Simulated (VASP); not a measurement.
Here is a VASP 6.6.1 calculation.

The input INCAR:

```
PREC = Accurate
ENCUT = 520
EDIFF = 1E-6
ISMEAR = 0
SIGMA = 0.1
LREAL = F
LASPH = T
NELM = 100
ALGO = Fast
ISIF = 2
LWAVE = F
LCHARG = T
GGA = PE
LELF = T
LVHAR = T
NBANDS = 28
```

File KPOINTS:

```
Automatic mesh
0
Gamma
  6 6 4
```

POSCAR

```
Ti3Al
1.0
    3.5831262000      0.0000000000      0.0000000000
   -1.7915631000      3.1030783200      0.0000000000
    0.0000000000      0.0000000000      6.2676812500
Ti Al
3 1
Direct
    0.3241375600      0.0000000000      0.0000000000
    0.0000000000      0.3241375600      0.0000000000
    0.6758624400      0.6758624400      0.0000000000
    0.0000000000      0.0000000000      0.5000000000
```

Potentials or basis: VASP PAW PBE potentials, release 64 (Ti_sv, Al).

Launch:

```bash
$ cat potpaw_PBE.64/Ti_sv/POTCAR potpaw_PBE.64/Al/POTCAR > POTCAR
$ mpirun -np 1 vasp_std > vasp.out
```

(1) Predict the pressure.

(2) Predict the band gap on the k mesh.

(3) Predict the largest force.

Answers

(1) 50.1 GPa.

(2) zero (an odd number of electrons rules out a gap without spin polarisation).

(3) 2.399 eV/Å.

Caveat: atoms lie so close that the PAW spheres overlap strongly, which falsifies energies and pressures; the stress differs along the axes, from -20 to 85 GPa; forces of over 1 eV/Å act on the atoms, so gaps and moduli don't describe the material at rest.

The PBE single point behind this (4 atoms in its input) needed 3.6 min (wall time) on one MPI rank of Intel Xeon 8259CL. The host was shared with other jobs.
